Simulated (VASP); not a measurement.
A run of VASP 6.6.1:

INCAR

```
SYSTEM = ZnCO
PREC = Accurate
ENCUT = 520
EDIFF = 1E-6
ISMEAR = 0
SIGMA = 0.05
LREAL = .FALSE.
LASPH = .TRUE.
NELM = 200
ALGO = Normal
ISIF = 2
LWAVE = .FALSE.
LCHARG = .FALSE.
ISPIN = 2
MAGMOM = 0 0 2
LORBIT = 11
LDIPOL = .TRUE.
IDIPOL = 3
DIPOL = 0.5 0.5 0.285
GGA = PE
IVDW = 12
NBANDS = 22
GGA_COMPAT = .FALSE.
NELMDL = -8
```

KPOINTS

```
Automatic mesh
0
G
  9 9 1
  0 0 0
```

POSCAR

```
ZnCO
1.0
    3.2718507662      0.0000000000      0.0000000000
   -1.6359253831      2.8335058809      0.0000000000
    0.0000000000      0.0000000000     17.0000000000
Zn O C
1 1 1
Direct
    0.3333333333      0.6666666667      0.2352941176
    0.6666666667      0.3333333333      0.2352941176
    0.5000000000      0.6666666667      0.3841176471
```

Potentials or basis: VASP PAW PBE potentials, release 64 (Zn, O, C).

The run is started by

```console
$ cat potpaw_PBE.64/Zn/POTCAR potpaw_PBE.64/O/POTCAR potpaw_PBE.64/C/POTCAR > POTCAR
$ mpirun -np 1 vasp_std > vasp.out
```

Hardware: 1 thread of Intel Xeon 8259CL (shared host).

Q: Estimate the wall time of this run.

A: Wall time 14 min on 1 thread of Intel Xeon 8259CL, on a shared host, peak memory 0.47 GiB. Counts: scf iterations 33, k points 41.
